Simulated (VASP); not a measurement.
A run of VASP 6.6.1 is set up as follows.

File POSCAR:

```
ZrTa2C2
1.0
    3.2076393743      0.0000000000      0.0000000000
   -1.6038196872      2.7778971844      0.0000000000
    0.0000000000      0.0000000000      7.7004607709
Zr Ta C
1 2 2
Direct
    0.0000000000      0.0000000000      0.0000000000
    0.3333333333      0.6666666667      0.3334491846
    0.6666666667      0.3333333333      0.6665508154
    0.3333333333      0.6666666667      0.8111561241
    0.6666666667      0.3333333333      0.1888438759
```

The input INCAR.step1:

```
PREC = Accurate ; ENCUT = 660
ISMEAR = 0 ; SIGMA = 0.1
LREAL = False ; LASPH = True
NELM = 120 ; NBANDS = 29
GGA = PE ; ALGO = Normal
EDIFF = 1E-5 ; LWAVE = True
LCHARG = False ; GGA_COMPAT = False
```

File INCAR.step2:

```
PREC = Accurate ; ENCUT = 660
EDIFF = 1E-6 ; ISMEAR = 0
SIGMA = 0.1 ; LREAL = False
LASPH = True ; NELM = 120
ALGO = Normal ; ISIF = 2
LWAVE = False ; LCHARG = False
METAGGA = R2SCAN ; LMIXTAU = True
NBANDS = 29 ; ISTART = 1
GGA_COMPAT = False
```

Contents of KPOINTS:

```
Automatic mesh
0
Gamma
  12 12 6
```

Potentials or basis: VASP PAW PBE potentials, release 64 (Zr_sv, Ta_pv, C).

Command:

```console
$ cat potpaw_PBE.64/Zr_sv/POTCAR potpaw_PBE.64/Ta_pv/POTCAR potpaw_PBE.64/C/POTCAR > POTCAR
$ cp INCAR.step1 INCAR
$ mpirun -np 1 vasp_std > vasp.out
$ cp INCAR.step2 INCAR
$ mpirun -np 1 vasp_std > vasp.out
```

(1) What does it give for the largest force?

(2) Predict the pressure.

Results:

(1) 0.090 eV/Å.

(2) -1.2 GPa.

Caveat: the PAW data sets were made with another functional, which shifts forces and pressure a little.

Timing: the r2SCAN single point behind this (5 atoms in its input) took 23 min of wall time on one MPI rank of virtual AMD Turin. The host was shared, so the time is rough.
